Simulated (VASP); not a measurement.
## Ti3Cd: single point with LDA

Ti3Cd:

```
Ti Cd
1.0
     4.15101    0.00000    0.00000
     0.00000    4.15101    0.00000
     0.00000    0.00000    4.15101
Ti Cd
3 1
Direct
  0.00000 0.50000 0.50000
  0.50000 0.00000 0.50000
  0.50000 0.50000 0.00000
  0.00000 0.00000 0.00000
```

```
Program                : VASP 6.6.1
Task                   : single point
Functional             : LDA
Potentials or basis    : VASP PAW LDA potentials, release 64 (Ti_sv, Cd)
Cutoff                 : 500 eV
k mesh                 : 11 × 11 × 11
Occupations            : gaussian, width 0.05 eV
Spin                   : no spin polarisation
Dipole correction      : no
Further INCAR settings : ALGO = Normal; EDIFF = 1e-06; NBANDS = 32
```

The pressure is -8.5 GPa. The band gap on the k mesh is zero (bands 24 and 25 overlap by 0.41 eV).

Levels at points of the mesh, in eV from the Fermi level:
```tsv
k point	band 20	band 21	band 22	band 23	band 24	band 25	band 26	band 27	band 28	band 29
(0.00, 0.00, 0.00)	-0.74	-0.74	-0.69	-0.69	-0.69	1.82	1.82	1.82	1.95	1.95
```

It took 110 s on 1 thread of Intel Xeon 8481C (shared host), peak memory 0.22 GiB.

Caveat: the cell stands under tension.
